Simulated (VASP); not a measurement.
Input of a VASP 6.6.1 run:

File POSCAR:

```
BeSiSb2
1.0
    2.0678715931      1.1938862210      6.7383091086
   -2.0678715931      1.1938862210      6.7383091086
    0.0000000000     -2.3877724419      6.7383091086
Be Si Sb
1 1 2
Direct
    1.0074618538      0.0074618538      0.0074618538
    0.4931599330      0.4931599330      0.4931599330
    0.3658866762      0.3658866762      0.3658866762
    0.8834915371      0.8834915371      0.8834915371
```

The input INCAR.step1:

```
SYSTEM = BeSiSb2
  PREC = Accurate
  ENCUT = 600
  ISMEAR = -1
  SIGMA = 0.02
  LREAL = .False.
  LASPH = .True.
  NELM = 100
  GGA = PE
  ALGO = Normal
  EDIFF = 1E-4
  LWAVE = .True.
  LCHARG = .False.
```

File INCAR.step2:

```
SYSTEM = BeSiSb2
  PREC = Accurate
  ENCUT = 600
  EDIFF = 1E-7
  ISMEAR = -1
  SIGMA = 0.02
  LREAL = .False.
  LASPH = .True.
  NELM = 100
  ALGO = Normal
  ISIF = 3
  LWAVE = .False.
  LCHARG = .False.
  METAGGA = R2SCAN
  LMIXTAU = .True.
  IBRION = 2
  NSW = 80
  EDIFFG = -0.005
  ISTART = 1
```

KPOINTS

```
Automatic mesh
0
Gamma
  6 6 6
  0 0 0
```

Potentials or basis: VASP PAW PBE potentials, release 64 (Be, Si, Sb).

Launch:

```bash
$ cat potpaw_PBE.64/Be/POTCAR potpaw_PBE.64/Si/POTCAR potpaw_PBE.64/Sb/POTCAR > POTCAR
$ cp INCAR.step1 INCAR
$ mpirun -np 1 vasp_std > vasp.out
$ cp INCAR.step2 INCAR
$ mpirun -np 1 vasp_std > vasp.out
```

Question: Predict the band gap on the k mesh.

Answer: Zero (band 8 reaches 5.94 eV, above the bottom of band 9 at 5.59 eV).

Question: What does it give for the space group after relaxing (to 0.05 Å)?

Answer: R3m (No. 160).

Question: What does it give for the relaxed cell?

Answer: a = 7.124 Å, b = 7.124 Å, c = 7.124 Å, α = 33.62°, β = 33.62°, γ = 33.62°.

Forces in eV/Å, atoms in the order of the input:
```
Be   0.000  0.000 -0.005
Si   0.000  0.000 -0.002
Sb   0.000  0.000  0.003
Sb   0.000  0.000  0.004
```

Caveat: the PAW data sets were made with another functional, which shifts forces and pressure a little; spin-orbit coupling is left out, which moves the levels of the heavy elements.

Run time: the r2SCAN cell relaxation behind this (4 atoms in its input) took 27 min (wall time) on one MPI rank of Intel Xeon Platinum 8488C (Sapphire Rapids). The host was shared with other jobs, which can slow a run.
